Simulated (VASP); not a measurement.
Wanted: the native input for a VASP 6.6.1 run.

| Property | Result |
| --- | --- |
| Task | single point |
| Functional | PBE |
| Potentials or basis | VASP PAW PBE potentials, release 64 (Ga_d, N) |
| Cutoff | 600 eV |
| k mesh | 6 × 6 × 4 |
| Occupations | gaussian, width 0.01 eV |
| Spin | no spin polarisation |
| Dipole correction | no |
| Further INCAR settings | ALGO = Normal; EDIFF = 1e-06; NBANDS = 26 |

The structure of GaN lies in POSCAR:

```
GaN
1.0
    3.2186221033      0.0000000000      0.0000000000
   -1.6093110517      2.7874085067      0.0000000000
    0.0000000000      0.0000000000      5.2435440617
Ga N
2 2
Direct
    0.3333333333      0.6666666667      0.0001330925
    0.6666666667      0.3333333333      0.5001330925
    0.3333333333      0.6666666667      0.3768669075
    0.6666666667      0.3333333333      0.8768669075
```

The input as run:

INCAR

```
SYSTEM = GaN
PREC     = Accurate       ! precision mode
ENCUT    = 600            ! plane-wave cutoff, eV
EDIFF    = 1E-6           ! SCF threshold, eV
ISMEAR   = 0              ! smearing method
SIGMA    = 0.01           ! smearing width, eV
LREAL    = .FALSE.        ! projectors in reciprocal space
LASPH    = .TRUE.         ! aspherical terms in the spheres
NELM     = 120            ! most SCF steps
ALGO     = Normal         ! electronic algorithm
ISIF     = 2              ! what is computed and relaxed
LWAVE    = .FALSE.        ! write WAVECAR
LCHARG   = .TRUE.         ! write CHGCAR
GGA      = PE             ! functional
LELF     = .TRUE.         ! ELF
LVHAR    = .TRUE.       
NBANDS   = 26             ! bands
GGA_COMPAT= .FALSE.
```

KPOINTS

```
regular mesh
0
G
  6 6 4
  0 0 0
```

Potentials or basis: VASP PAW PBE potentials, release 64 (Ga_d, N).

The run is started by

```console
$ cat potpaw_PBE.64/Ga_d/POTCAR potpaw_PBE.64/N/POTCAR > POTCAR
$ mpirun -np 1 vasp_std > vasp.out
```

Results of the run:

```yaml
Pressure: -0.1 GPa
Band_gap_on_the_k_mesh: 1.71 eV
```

Wall time 41 s on 1 thread of Intel(R) Xeon(R) Processor (Emerald Rapids), with other jobs on the host, peak memory 0.18 GiB.
